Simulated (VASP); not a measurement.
# PtSe2 in VASP: a series of runs

PtSe2 is run at these levels: PBE+D3(BJ); tasks: single point.

All numbers are computed with VASP 6.6.1; they aren't measurements. Logs are shortened: lines on timing, memory, paths and dates and some standing lists are left out, and cuts for length are marked.

## (1) The cell of the first run

The cell holds a slab with vacuum, 3 atoms: a = 3.707 Å, b = 3.707 Å, c = 19.299 Å, α = 90.00°, β = 90.00°, γ = 120.00°.

## (2) Single point, PBE+D3(BJ)

The input, INCAR:

```
SYSTEM = PtSe2
PREC     = Accurate       ! precision mode
ENCUT    = 400            ! plane-wave cutoff, eV
EDIFF    = 1E-6           ! SCF threshold, eV
ISMEAR   = 0              ! smearing method
SIGMA    = 0.05           ! smearing width, eV
LREAL    = .False.        ! projectors in reciprocal space
LASPH    = .True.         ! aspherical terms in the spheres
NELM     = 120            ! most SCF steps
ALGO     = Normal         ! electronic algorithm
ISIF     = 2              ! what is computed and relaxed
LWAVE    = .False.        ! write WAVECAR
LCHARG   = .False.        ! write CHGCAR
LDIPOL   = .True.       
IDIPOL   = 3            
DIPOL    = 0.5 0.5 0.276
GGA      = PE             ! functional
IVDW     = 12             ! dispersion correction
NBANDS   = 18             ! bands
GGA_COMPAT= .False.      
NELMDL   = -8
```

The input, KPOINTS:

```
Automatic mesh
0
Gamma
  9 9 1
  0 0 0
```

The input, POSCAR:

```
PtSe2
1.0
    3.7070357568      0.0000000000      0.0000000000
   -1.8535178784      3.2103871381      0.0000000000
    0.0000000000      0.0000000000     19.2990809901
Se Pt
2 1
Direct
    0.6666666667      0.3333333333      0.2072637553
    0.3333333333      0.6666666667      0.3445283738
    0.0000000000      0.0000000000      0.2758960646
```

Potentials or basis: VASP PAW PBE potentials, release 64 (Se, Pt).

The run is started by

```console
> cat potpaw_PBE.64/Se/POTCAR potpaw_PBE.64/Pt/POTCAR > POTCAR
> mpirun -np 1 vasp_std > vasp.out
```

OUTCAR:

```text
SYSTEM = PtSe2
   PREC = Accurate
   ENCUT = 400
   EDIFF = 1E-6
   ISMEAR = 0
   LREAL = .False.
   LASPH = .True.
   NELM = 120
   ISIF = 2
   GGA = PE
   IVDW = 12
   NELMDL = -8
 IVDW          = 12

 ion  position               nearest neighbor table
   1  0.667  0.333  0.207-   3 2.52   3 2.52   3 2.52
   2  0.333  0.667  0.345-   3 2.52   3 2.52   3 2.52
   3  0.000  0.000  0.276-   2 2.52   2 2.52   2 2.52   1 2.52   1 2.52   1 2.52

  LATTYP: Found a hexagonal cell.
 ALAT       =     3.7070357568
 C/A-ratio  =     5.2060682055

  Lattice vectors:

 A1 = (   3.7070357568,   0.0000000000,   0.0000000000)
 A2 = (  -1.8535178784,   3.2103871381,   0.0000000000)
 A3 = (   0.0000000000,   0.0000000000,  19.2990809901)

Analysis of symmetry for initial positions (statically):
=====================================================================
 Subroutine PRICEL returns:
 Original cell was already a primitive cell.

 Routine SETGRP: Setting up the symmetry group for a
 hexagonal supercell.

 Subroutine GETGRP returns: Found 12 space group operations
 (whereof  6 operations were pure point group operations)
 out of a pool of 24 trial point group operations.

The static configuration has the point symmetry C_3v.
 The point group associated with its full space group is D_3d.

Analysis of symmetry for dynamics (positions and initial velocities):
=====================================================================
 Subroutine PRICEL returns:
 Original cell was already a primitive cell.

 Routine SETGRP: Setting up the symmetry group for a
 hexagonal supercell.

 Subroutine GETGRP returns: Found 12 space group operations
 (whereof  6 operations were pure point group operations)
 out of a pool of 24 trial point group operations.

The dynamic configuration has the point symmetry C_3v.
 The point group associated with its full space group is D_3d.

 Subroutine INISYM returns: Found 12 space group operations
 (whereof  6 operations are pure point group operations),
 and found     1 'primitive' translations

----------------------------------------------------------------------------------------

                                     Primitive cell

  volume of cell :     229.6787

  direct lattice vectors                    reciprocal lattice vectors
     3.707035757  0.000000000  0.000000000     0.269757312  0.155744457  0.000000000
    -1.853517878  3.210387138  0.000000000     0.000000000  0.311488913  0.000000000
     0.000000000  0.000000000 19.299080990     0.000000000  0.000000000  0.051815939

  length of vectors
     3.707035757  3.707035757 19.299080990     0.311488913  0.311488913  0.051815939

  position of ions in fractional coordinates (direct lattice)
     0.666666667  0.333333333  0.207263755
     0.333333333  0.666666667  0.344528374
     0.000000000  0.000000000  0.275896065

  ion indices of the primitive-cell ions
   primitive index   ion index
                 1           1
                 2           2
                 3           3

----------------------------------------------------------------------------------------

 KPOINTS: Automatic mesh

Automatic generation of k-mesh.
 Grid dimensions read from file:
 generate k-points for:    9    9    1

 Generating k-lattice:

  Cartesian coordinates                     Fractional coordinates (reciprocal lattice)
     0.029973035  0.017304940  0.000000000     0.111111111  0.000000000  0.000000000
     0.000000000  0.034609879  0.000000000     0.000000000  0.111111111  0.000000000
     0.000000000  0.000000000  0.051815939     0.000000000  0.000000000  1.000000000

  Length of vectors
     0.034609879  0.034609879  0.051815939

  Shift w.r.t. Gamma in fractional coordinates (k-lattice)
     0.000000000  0.000000000  0.000000000

 Subroutine IBZKPT returns following result:
 ===========================================

 Found     12 irreducible k-points:

 Following reciprocal coordinates:
            Coordinates               Weight
  0.000000  0.000000  0.000000      1.000000
  0.111111  0.000000  0.000000      6.000000
  0.222222  0.000000  0.000000      6.000000
  0.333333 -0.000000  0.000000      6.000000
  0.444444  0.000000  0.000000      6.000000
  0.111111  0.111111  0.000000      6.000000
  0.222222  0.111111  0.000000     12.000000
  0.333333  0.111111  0.000000     12.000000
  0.444444  0.111111  0.000000      6.000000
  0.222222  0.222222  0.000000      6.000000
  0.333333  0.222222  0.000000     12.000000
  0.333333  0.333333  0.000000      2.000000
   k-points           NKPTS =     12   k-points in BZ     NKDIM =     12   number of bands    NBANDS=     18
   number of dos      NEDOS =    301   number of ions     NIONS =      3
   total plane-waves  NPLWV =  72576
   dimension x,y,z NGX =    24 NGY =   24 NGZ =  126
   dimension x,y,z NGXF=    48 NGYF=   48 NGZF=  252
   ions per type =               2   1
   NGX,Y,Z   is equivalent  to a cutoff of  10.76, 10.76, 10.85 a.u.
   NGXF,Y,Z  is equivalent  to a cutoff of  21.53, 21.53, 21.71 a.u.
 SYSTEM =  PtSe2
   PREC   = accura    normal or accurate (medium, high low for compatibility)
   ISTART =      0    job   : 0-new  1-cont  2-samecut
   ICHARG =      2    charge: 1-file 2-atom 10-const
   ISPIN  =      1    spin polarized calculation?
   LNONCOLLINEAR =      F non collinear calculations
   LSORBIT =      F    spin-orbit coupling
   LASPH  =      T    aspherical Exc in radial PAW
   ENCUT  =  400.0 eV  29.40 Ry    5.42 a.u.   6.05  6.05 31.47*2*pi/ulx,y,z
   NELM   =    120;   NELMIN=  2; NELMDL= -8     # of ELM steps
   EDIFF  = 0.1E-05   stopping-criterion for ELM
   LREAL  =      F    real-space projection
   EDIFFG = 0.1E-04   stopping-criterion for IOM
   NSW    =      0    number of steps for IOM
   IBRION =     -1    ionic relax: 0-MD 1-quasi-New 2-CG
   NFREE  =      0    steps in history (QN), initial steepest desc. (CG)
   ISIF   =      2    stress and relaxation
   ISYM   =      2    0-nonsym 1-usesym 2-fastsym
   POTIM  = 0.5000    time-step for ionic-motion
   TEBEG  =    0.0;   TEEND  =   0.0 temperature during run
   PSTRESS=    0.0 pullay stress
   NELECT =      22.0000    total number of electrons
   NUPDOWN=      -1.0000    fix difference up-down
   EMIN   =  10.00;   EMAX   =-10.00  energy-range for DOS
   EFERMI =   0.00;   METHOD = LEGACY
   ISMEAR =     0;   SIGMA  =   0.05  broadening in eV -4-tet -1-fermi 0-gaus
   EFERMI_NEDOS =   21; number of points for ismear=-14 and -15
   IALGO  =     38    algorithm
   IMIX   =      4    mixing-type and parameters
     AMIX     =   0.40;   BMIX     =  1.00
     AMIX_MAG =   1.60;   BMIX_MAG =  1.00
  volume/ion in A,a.u.               =      76.56       516.65
  Fermi-wavevector in a.u.,A,eV,Ry     =   0.749047  1.415493  7.633830  0.561071
  Thomas-Fermi vector in A             =   1.845476
   LORBIT       =      0    0 simple, 1 ext, 2 COOP (PROOUT), +10 PAW based schemes
   GGA     = PE    functional components
   LHFCALC =     F    Hartree Fock is set to
   AEXX    =    0.0000 exact exchange contribution
   IVDW    =    12    specifies the selected vdW correction
   LEPSILON=     F    determine dielectric tensor
   LRPA    =     F    only Hartree local field effects (RPA)
 non-spin polarized calculation
 Gauss-broadening in eV      SIGMA  =   0.05
  energy-cutoff  :      400.00
  volume of cell :      229.68
 maximum number of plane-waves:      4224
   NGX = 13   NGY = 13   NGZ = 63

 dipolmoment           0.000000      0.000000      0.000002 electrons x Angstroem

 number of electron      22.0000001 magnetization

 dipolmoment           0.000000      0.000000     -0.000005 electrons x Angstroem

 Free energy of the ion-electron system (eV)
  ---------------------------------------------------
  ext. energy  EPLUGINS =         0.00000000
  ---------------------------------------------------
  free energy    TOTEN  =       -14.28649730 eV

  energy without entropy =      -14.28649730  energy(sigma->0) =      -14.28649730

 E-fermi :  -2.4375     XC(G=0):  -3.5056

 val. band max:       -2.7144457045   @ k =   0.0000   0.0000   0.0000
 cond. band min:      -1.3625026308   @ k =   0.2222   0.0000   0.0000
 fundamental gap:      1.3519430737
 Fermi energy:        -2.4374811482

 k-point     1 :       0.0000    0.0000    0.0000
  band No.  band energies     occupation
      1     -16.7590      2.00000
      2     -14.9945      2.00000
      3      -7.8657      2.00000
      4      -7.8077      2.00000
      5      -7.8077      2.00000
      6      -5.5945      2.00000
[... 10 lines left out ...]
     17       3.0085      0.00000
     18       4.0555      0.00000

 k-point     2 :       0.1111    0.0000    0.0000
  band No.  band energies     occupation
      1     -16.6266      2.00000
      2     -15.0005      2.00000
      3      -7.8364      2.00000
      4      -7.7298      2.00000
      5      -7.7297      2.00000
      6      -5.7897      2.00000
[... 10 lines left out ...]
     17       3.5700      0.00000
     18       4.2232      0.00000

 k-point     3 :       0.2222    0.0000    0.0000
  band No.  band energies     occupation
      1     -16.2605      2.00000
      2     -15.0193      2.00000
      3      -7.8507      2.00000
      4      -7.5490      2.00000
      5      -7.3918      2.00000
      6      -6.4845      2.00000
[... 10 lines left out ...]
     17       3.9355      0.00000
     18       4.8306      0.00000

 k-point     4 :       0.3333   -0.0000    0.0000
  band No.  band energies     occupation
      1     -15.7692      2.00000
      2     -15.0496      2.00000
      3      -8.1156      2.00000
      4      -7.4122      2.00000
      5      -7.3210      2.00000
      6      -6.6127      2.00000
[... 10 lines left out ...]
     17       4.4408      0.00000
     18       4.9958      0.00000

 k-point     5 :       0.4444    0.0000    0.0000
  band No.  band energies     occupation
      1     -15.3709      2.00000
      2     -15.0878      2.00000
      3      -8.7460      2.00000
      4      -7.3852      2.00000
      5      -6.9132      2.00000
      6      -6.4136      2.00000
[... 10 lines left out ...]
     17       5.1282      0.00000
     18       5.9442      0.00000

 k-point     6 :       0.1111    0.1111    0.0000
  band No.  band energies     occupation
      1     -16.3768      2.00000
      2     -15.0129      2.00000
      3      -7.8311      2.00000
      4      -7.6163      2.00000
      5      -7.4980      2.00000
      6      -6.0556      2.00000
[... 10 lines left out ...]
     17       4.0643      0.00000
     18       4.4720      0.00000

 k-point     7 :       0.2222    0.1111    0.0000
  band No.  band energies     occupation
      1     -15.9431      2.00000
      2     -15.0372      2.00000
      3      -7.8032      2.00000
      4      -7.5745      2.00000
      5      -7.2351      2.00000
      6      -6.6216      2.00000
[... 10 lines left out ...]
     17       4.5198      0.00000
     18       5.1390      0.00000

 k-point     8 :       0.3333    0.1111    0.0000
  band No.  band energies     occupation
      1     -15.4837      2.00000
      2     -15.0692      2.00000
      3      -8.3699      2.00000
      4      -7.5055      2.00000
      5      -7.0339      2.00000
      6      -6.4123      2.00000
[... 10 lines left out ...]
     17       4.9686      0.00000
     18       5.6002      0.00000

 k-point     9 :       0.4444    0.1111    0.0000
  band No.  band energies     occupation
      1     -15.2578      2.00000
      2     -15.1004      2.00000
      3      -8.7197      2.00000
      4      -7.4792      2.00000
      5      -6.6987      2.00000
      6      -6.4055      2.00000
[... 10 lines left out ...]
     17       5.5526      0.00000
     18       5.7358      0.00000

 k-point    10 :       0.2222    0.2222    0.0000
  band No.  band energies     occupation
      1     -15.5297      2.00000
      2     -15.0613      2.00000
      3      -7.9881      2.00000
      4      -7.5995      2.00000
      5      -7.0946      2.00000
      6      -6.4846      2.00000
[... 10 lines left out ...]
     17       5.4160      0.00000
     18       5.6495      0.00000

 k-point    11 :       0.3333    0.2222    0.0000
  band No.  band energies     occupation
      1     -15.2103      2.00000
      2     -15.0871      2.00000
      3      -8.3134      2.00000
      4      -7.5865      2.00000
      5      -7.0650      2.00000
      6      -6.3215      2.00000
[... 10 lines left out ...]
     17       5.7832      0.00000
     18       6.2258      0.00000

 k-point    12 :       0.3333    0.3333    0.0000
  band No.  band energies     occupation
      1     -15.0950      2.00000
      2     -15.0950      2.00000
      3      -7.9980      2.00000
      4      -7.6225      2.00000
      5      -7.6225      2.00000
      6      -6.1906      2.00000
[... 10 lines left out ...]
     17       6.0625      0.00000
     18       6.2945      0.00000

------------------------ aborting loop because EDIFF is reached ----------------------------------------

 vacuum level on the upper side and lower side of the slab       (xc-potential included)        -0.190        -0.191

 Edisp (eV)   -0.89703

 E8    (eV) :    -0.4116

  FORCE on cell =-STRESS in cart. coord.  units (eV):
  Direction    XX          YY          ZZ          XY          YZ          ZX
  --------------------------------------------------------------------------------------
  -------------------------------------------------------------------------------------
  Total      -0.03395    -0.03395    -0.03164     0.00000     0.00000    -0.00000
  in kB      -0.23680    -0.23680    -0.22072     0.00000     0.00000    -0.00000
  external pressure =       -0.23 kB  Pullay stress =        0.00 kB

 VOLUME and BASIS-vectors are now :
 -----------------------------------------------------------------------------
  energy-cutoff  :      400.00
  volume of cell :      229.68
      direct lattice vectors                 reciprocal lattice vectors
     3.707035757  0.000000000  0.000000000     0.269757312  0.155744457  0.000000000
    -1.853517878  3.210387138  0.000000000     0.000000000  0.311488913  0.000000000
     0.000000000  0.000000000 19.299080990     0.000000000  0.000000000  0.051815939

 POSITION                                       TOTAL-FORCE (eV/Angst)
 -----------------------------------------------------------------------------------
      1.85352      1.07013      4.00000         0.000000     -0.000000      0.000401
     -0.00000      2.14026      6.64908        -0.000000      0.000000     -0.000401
      0.00000      0.00000      5.32454         0.000000     -0.000000     -0.000000
 -----------------------------------------------------------------------------------
    total drift:                               -0.000000     -0.000000     -0.000093

  FREE ENERGIE OF THE ION-ELECTRON SYSTEM (eV)
  ---------------------------------------------------
  free  energy   TOTEN  =       -15.1835303602 eV

  energy  without entropy=      -15.1835303602  energy(sigma->0) =      -15.18353036

 vacuum level on the upper side and lower side of the slab         2.778         2.777
```

Run time: 55 s. Hardware: 1 thread of Intel Xeon 8481C, shared host; peak memory 0.27 GiB.

What came out:

| Quantity | Value |
| --- | --- |
| Free energy | -15.1835 eV |
| Band gap on the k mesh | 1.35 eV (least direct gap 1.58 eV) |
| Dispersion energy per atom | -0.299 eV |

Caveat: spin-orbit coupling is left out, which moves the levels of the heavy elements.

[end of part 1 of 2]
